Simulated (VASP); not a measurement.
# H2W8C8N in VASP: single point with PBE

Aim: the single point of H2W8C8N with PBE.

Program: VASP 6.6.1. These are calculated values, not measurements. Logs are shortened: lines on timing, memory, paths and dates and some standing lists are left out, and cuts for length are marked.

## (1) The cell of the first run

The cell holds a slab with vacuum, 19 atoms: a = 5.699 Å, b = 5.699 Å, c = 17.197 Å, α = 90.00°, β = 90.00°, γ = 120.00°.

## (2) Single point, PBE

INCAR reads:

```
  ALGO = Normal
  EDIFF = 1E-6
  ENCUT = 520
  GGA = PE
  ISIF = 2
  ISMEAR = 0
  LASPH = True
  LCHARG = False
  LREAL = Auto
  LWAVE = False
  NBANDS = 90
  NELM = 100
  PREC = Accurate
  SIGMA = 0.15
```

KPOINTS reads:

```
k-points
0
Gamma
  3 3 1
```

POSCAR reads:

```
H2W8C8N
1.0
    5.6987600000      0.0000000000      0.0000000000
   -2.8493800000      4.9352710000      0.0000000000
    0.0000000000      0.0000000000     17.1965200000
W C N H
8 8 1 2
Direct
    0.0000000000      0.0000000000      0.0581513000
   -0.0028830372     -0.0042507425      0.2263448309
    0.0000000000      0.5000000000      0.0581513000
   -0.0028719479      0.5013934488      0.2263516829
    0.5000000000      0.0000000000      0.0581513000
    0.5061779013      0.0031206043      0.2183986271
    0.5000000000      0.5000000000      0.0581513000
    0.4952337412      0.4976269431      0.2322049999
    0.3340043064      0.1705128864      0.1366832143
    0.3233134258      0.1194258451      0.3013571852
    0.3339968192      0.6634964722      0.1366859375
    0.3233384707      0.7039976208      0.3013556318
    0.8392507111      0.1696225412      0.1333048516
    0.8222879887      0.1611530224      0.2902208056
    0.8277274249      0.6638427456      0.1380435554
    0.8288146324      0.6644853882      0.2966770195
    0.3259124746      0.9130337182      0.3600276700
    0.5088315004      1.0045002817      0.3892113488
    0.1584699619      0.8293350263      0.3964497984
```

Potentials or basis: VASP PAW PBE potentials, release 64 (W_sv, C, N, H).

Launch:

```console
$ cat potpaw_PBE.64/W_sv/POTCAR potpaw_PBE.64/C/POTCAR potpaw_PBE.64/N/POTCAR potpaw_PBE.64/H/POTCAR > POTCAR
$ mpirun -np 1 vasp_std > vasp.out
```

OUTCAR:

```text
EDIFF = 1E-6
   ENCUT = 520
   GGA = PE
   ISIF = 2
   ISMEAR = 0
   LASPH = True
   LREAL = Auto
   NELM = 100
   PREC = Accurate

 ion  position               nearest neighbor table
   1  0.000  0.000  0.058-  13 2.08   9 2.13  15 2.15   5 2.85   5 2.85   3 2.85   3 2.85   7 2.85
                             7 2.85   2 2.89
   2  0.997  0.996  0.226-  14 2.01  16 2.03  10 2.08  15 2.23   9 2.27  13 2.29   4 2.82   6 2.82
                             8 2.85   8 2.85   4 2.88   6 2.88   1 2.89
   3  0.000  0.500  0.058-  13 2.08  11 2.13  15 2.15   7 2.85   7 2.85   5 2.85   1 2.85   1 2.85
                             5 2.85   4 2.89
   4  0.997  0.501  0.226-  14 2.01  16 2.03  12 2.08  15 2.23  11 2.27  13 2.29   2 2.82   6 2.82
                             8 2.85   8 2.85   2 2.88   6 2.88   3 2.89
   5  0.500  0.000  0.058-  13 2.12   9 2.14  11 2.14   6 2.76   1 2.85   1 2.85   3 2.85   7 2.85
                             7 2.85   3 2.85
   6  0.506  0.003  0.218-  14 1.99  12 2.06  10 2.06   9 2.19  11 2.19  13 2.20  17 2.59   5 2.76
                             4 2.82   2 2.82   8 2.86   8 2.86   2 2.88   4 2.88
   7  0.500  0.500  0.058-   9 2.11  11 2.11  15 2.12   3 2.85   3 2.85   1 2.85   5 2.85   5 2.85
                             1 2.85   8 2.99
   8  0.495  0.498  0.232-  16 1.98  10 2.22  12 2.22  11 2.30   9 2.30  15 2.31   4 2.85   2 2.85
                             2 2.85   4 2.85   6 2.86   6 2.86   7 2.99
   9  0.334  0.171  0.137-   7 2.11   1 2.13   5 2.14   6 2.19   2 2.27   8 2.30
  10  0.323  0.119  0.301-  17 1.56   6 2.06   2 2.08   8 2.22
  11  0.334  0.663  0.137-   7 2.11   3 2.13   5 2.14   6 2.19   4 2.27   8 2.30
  12  0.323  0.704  0.301-  17 1.56   6 2.06   4 2.08   8 2.22
  13  0.839  0.170  0.133-   1 2.08   3 2.08   5 2.12   6 2.20   2 2.29   4 2.29
  14  0.822  0.161  0.290-   6 1.99   4 2.01   2 2.01
  15  0.828  0.664  0.138-   7 2.12   3 2.15   1 2.15   4 2.23   2 2.23   8 2.31
  16  0.829  0.664  0.297-   8 1.98   2 2.03   4 2.03
  17  0.326  0.913  0.360-  18 1.03  19 1.04  10 1.56  12 1.56   6 2.59
  18  0.509  0.005  0.389-  17 1.03
  19  0.158  0.829  0.396-  17 1.04

  LATTYP: Found a hexagonal cell.
 ALAT       =     5.6987600000
 C/A-ratio  =     3.0175897915

  Lattice vectors:

 A1 = (   5.6987600000,   0.0000000000,   0.0000000000)
 A2 = (  -2.8493800000,   4.9352710000,   0.0000000000)
 A3 = (   0.0000000000,   0.0000000000,  17.1965200000)

Analysis of symmetry for initial positions (statically):
=====================================================================
 Subroutine PRICEL returns:
 Original cell was already a primitive cell.

 Routine SETGRP: Setting up the symmetry group for a
 hexagonal supercell.

 Subroutine GETGRP returns: Found  1 space group operations
 (whereof  1 operations were pure point group operations)
 out of a pool of 24 trial point group operations.

The static configuration has the point symmetry C_1 .
[... 140 lines left out ...]
   EMIN   =  10.00;   EMAX   =-10.00  energy-range for DOS
   EFERMI =   0.00;   METHOD = LEGACY
   ISMEAR =     0;   SIGMA  =   0.15  broadening in eV -4-tet -1-fermi 0-gaus
   EFERMI_NEDOS =   21; number of points for ismear=-14 and -15
   IALGO  =     38    algorithm
   IMIX   =      4    mixing-type and parameters
     AMIX     =   0.40;   BMIX     =  1.00
     AMIX_MAG =   1.60;   BMIX_MAG =  1.00
  volume/ion in A,a.u.               =      25.46       171.78
  Fermi-wavevector in a.u.,A,eV,Ry     =   1.110597  2.098724 16.781776  1.233426
  Thomas-Fermi vector in A             =   2.247150
   LORBIT       =      0    0 simple, 1 ext, 2 COOP (PROOUT), +10 PAW based schemes
   GGA     = PE    functional components
   LHFCALC =     F    Hartree Fock is set to
   AEXX    =    0.0000 exact exchange contribution
   IVDW    =     0    specifies the selected vdW correction
   LEPSILON=     F    determine dielectric tensor
   LRPA    =     F    only Hartree local field effects (RPA)
 non-spin polarized calculation
 Gauss-broadening in eV      SIGMA  =   0.15
  energy-cutoff  :      520.00
  volume of cell :      483.65
 maximum number of plane-waves:     13035
 NGX is ok and might be reduce to    42

 number of electron     151.0000000 magnetization

 Free energy of the ion-electron system (eV)
  ---------------------------------------------------
  ext. energy  EPLUGINS =         0.00000000
  ---------------------------------------------------
  free energy    TOTEN  =      -178.24972488 eV

  energy without entropy =     -178.21488450  energy(sigma->0) =     -178.23230469

 E-fermi :   1.1638     XC(G=0):  -6.1707

 val. band max:        1.0509411209   @ k =   0.3333   0.0000   0.0000
 cond. band min:       1.3163118445   @ k =   0.3333   0.0000   0.0000
 fundamental gap:      0.2653707235
 Fermi energy:         1.1637531246

 k-point     1 :       0.0000    0.0000    0.0000
  band No.  band energies     occupation
      1     -72.7724      2.00000
      2     -72.5200      2.00000
      3     -72.4599      2.00000
      4     -72.4417      2.00000
      5     -72.4093      2.00000
      6     -72.4080      2.00000
[... 439 lines left out ...]
     86       3.9632      0.00000
     87       4.0615      0.00000
 [bands above 87 left out]

------------------------ aborting loop because EDIFF is reached ----------------------------------------

  FORCE on cell =-STRESS in cart. coord.  units (eV):
  Direction    XX          YY          ZZ          XY          YZ          ZX
  --------------------------------------------------------------------------------------
  -------------------------------------------------------------------------------------
  Total       20.4418050     16.0899770      0.9062139      3.7757532     -0.0177162     -0.0075295
  in kB       67.7170268     53.3008413      3.0019909     12.5078379     -0.0586880     -0.0249428
  external PRESSURE =      41.3399530 kB  Pullay stress =       0.0000000 kB

 VOLUME and BASIS-vectors are now :
 -----------------------------------------------------------------------------
  energy-cutoff  :      520.00
  volume of cell :      483.65
      direct lattice vectors                 reciprocal lattice vectors
     5.698760000  0.000000000  0.000000000     0.175476770  0.101311559  0.000000000
    -2.849380000  4.935271000  0.000000000     0.000000000  0.202623118  0.000000000
     0.000000000  0.000000000 17.196520000     0.000000000  0.000000000  0.058151300

 POSITION                                       TOTAL-FORCE (eV/Angst)
 -----------------------------------------------------------------------------------
      0.00000      0.00000      1.00000         0.235935     -0.137902      0.024013
      2.84506      4.91429      3.89234         0.016084      0.018033     -0.038493
     -1.42469      2.46764      1.00000        -0.001453      0.273285      0.024259
      4.25373      2.47451      3.89246         0.021009      0.007052     -0.038646
      2.84938      0.00000      1.00000        -0.098023     -0.056552     -0.835949
      2.87569      0.01540      3.75570        -0.012068     -0.008174     -0.055391
[... 11 lines left out ...]
      2.88689      0.02221      6.69308        -0.019655     -0.011466     -0.016129
     -1.46001      4.09299      6.81756        -0.001517     -0.001641     -0.001681
 -----------------------------------------------------------------------------------
    total drift:                               -0.011336     -0.008919     -0.007556

  FREE ENERGIE OF THE ION-ELECTRON SYSTEM (eV)
  ---------------------------------------------------
  free  energy   TOTEN  =      -178.2497248850 eV

  energy  without entropy=     -178.2148844962  energy(sigma->0) =     -178.23230469
```

OSZICAR:

```text
N       E                     dE             d eps       ncg     rms          rms(c)
DAV:   1     0.179787278887E+04    0.17979E+04   -0.87832E+04  1060   0.159E+03
DAV:   2    -0.794203992781E+02   -0.18773E+04   -0.18408E+04  1030   0.479E+02
DAV:   3    -0.199320050498E+03   -0.11990E+03   -0.11695E+03  1144   0.118E+02
[... 23 lines left out ...]
DAV:  27    -0.178249710350E+03   -0.19334E-04   -0.16177E-06   740   0.322E-03    0.137E-03
DAV:  28    -0.178249719081E+03   -0.87310E-05   -0.73262E-07   632   0.216E-03    0.653E-04
DAV:  29    -0.178249722631E+03   -0.35502E-05   -0.41999E-07   648   0.168E-03    0.368E-04
DAV:  30    -0.178249724459E+03   -0.18282E-05   -0.32665E-07   630   0.112E-03    0.334E-04
DAV:  31    -0.178249724885E+03   -0.42595E-06   -0.14784E-07   638   0.743E-04
   1 F= -.17824972E+03 E0= -.17823230E+03  d E =-.348404E-01
```

Wall time 13 min (1 thread of Intel Xeon Platinum 8259CL at 2.50GHz (Skylake/Cascade Lake), shared host); peak memory 0.58 GiB.

What came out:

```yaml
Free_energy: -178.2497 eV
Largest_force: 0.844 eV/Å
Band_gap_on_the_k_mesh: zero (an odd number of electrons rules out a gap without spin polarisation)
```

Forces in eV/Å, atoms in the order of the input:
```
W    0.236 -0.138  0.024
W    0.016  0.018 -0.038
W   -0.001  0.273  0.024
W    0.021  0.007 -0.039
W   -0.098 -0.057 -0.836
W   -0.012 -0.008 -0.055
W   -0.134 -0.077  0.560
W   -0.033 -0.018 -0.011
C   -0.005  0.003  0.000
C   -0.007  0.021  0.047
C    0.000 -0.005  0.001
C    0.014 -0.022  0.047
C    0.018  0.011  0.010
C   -0.010 -0.005  0.113
C   -0.006 -0.001 -0.010
C   -0.002 -0.004  0.106
N    0.025  0.014  0.075
H   -0.020 -0.011 -0.016
H   -0.002 -0.002 -0.002
```

Levels at points of the mesh, in eV from the Fermi level:
```tsv
k point	band 72	band 73	band 74	band 75	band 76	band 77	band 78	band 79	band 80	band 81
(0.00, 0.00, 0.00)	-0.58	0.50	0.57	0.64	0.74	0.76	0.94	1.16	2.23	2.39
```

Caveat: the k points lie up to 0.42 Å⁻¹ apart, too coarse for converged energies and pressures of a metal; there is no dipole correction, which matters where the two faces differ; spin-orbit coupling is left out, which moves the levels of the heavy elements; an odd number of electrons without spin polarisation forces a metal; a magnetic or distorted state may lie lower.

The gap in the log of VASP goes by the Fermi energy; the results here count the filled bands.